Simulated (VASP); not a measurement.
TmB3Au:

```
CELL_PARAMETERS angstrom
2.70027 1.55900 4.32651
-2.70027 1.55900 4.32651
0.00000 -3.11801 4.32651
ATOMIC_POSITIONS crystal
Tm 0.25000 0.25000 0.25000
Tm 0.75000 0.75000 0.75000
B 0.79030 0.70970 0.25000
B 0.25000 0.79030 0.70970
B 0.70970 0.25000 0.79030
B 0.20970 0.29030 0.75000
B 0.75000 0.20970 0.29030
B 0.29030 0.75000 0.20970
Au 0.00000 0.00000 0.00000
Au 0.50000 0.50000 0.50000
```

The cell was generated, and may not be a known phase.

```yaml
Program: VASP 6.6.1
Task: relaxation of cell and atoms
Functional: PBE
Potentials_or_basis: VASP PAW PBE potentials, release 64 (Tm_3, B, Au), 4f in core
Cutoff: 500 eV
k_mesh: 4 × 4 × 4
Occupations: gaussian, width 0.2 eV
Spin: no spin polarisation
```

At the start: pressure 72.2 GPa; volume 10.93 Å³/atom.

Question: Where does the relaxation end?

Answer: Over 17 steps the energy falls by 816.5 meV/atom and the volume is 14.26 Å³/atom (+30.5 %); space group R-3c (No. 167, to 0.1 Å) before and after.

Step by step:
```csv
step,energy change (eV),largest force (eV/Å),pressure (GPa),volume (Å³)
1,0.0000,0.8449,72.15,109.28
2,-2.3238,0.3502,-18.67,207.01
3,-6.9430,0.4863,-1.80,151.02
4,-6.9517,0.4924,-0.75,149.68
5,-6.9525,0.4966,-0.03,148.79
6,-7.0280,0.5191,-0.05,148.58
7,-7.2813,0.5523,-0.21,147.92
8,-7.8172,0.4004,-0.68,146.44
9,-7.7891,0.9716,-0.03,142.83
10,-8.0842,0.0148,-0.86,145.10
11,-8.1006,0.1830,-0.81,144.65
12,-8.0853,0.2539,2.10,139.78
13,-8.1401,0.2089,0.39,142.41
14,-8.1564,0.0617,-1.35,144.31
15,-8.1575,0.0877,-1.01,143.93
16,-8.1620,0.0239,0.84,141.78
17,-8.1649,0.0180,0.11,142.60
```

Final structure:
```
Tm B Au
1.0
     3.14091    1.81340    4.17263
    -3.14091    1.81340    4.17263
     0.00000   -3.62681    4.17263
Tm B Au
2 6 2
Cartesian
  0.0000 0.0000 3.1295
  0.0000 0.0000 9.3884
  0.6225 1.8134 7.3021
  -1.8817 -0.3676 7.3021
  1.2592 -1.4458 7.3021
  -0.6225 -1.8134 5.2158
  1.8817 0.3676 5.2158
  -1.2592 1.4458 5.2158
  0.0000 0.0000 0.0000
  0.0000 0.0000 6.2590
```

Caveat: the volume moved by over 15 % at a fixed basis, so the end points are rough.

The PBE cell relaxation behind this (10 atoms in its input) took 9.9 min on one MPI rank of Intel Xeon 6975P-C (Granite Rapids). The command was `mpirun -np 1 vasp_std > vasp.out`. The host was shared, so the time is rough.
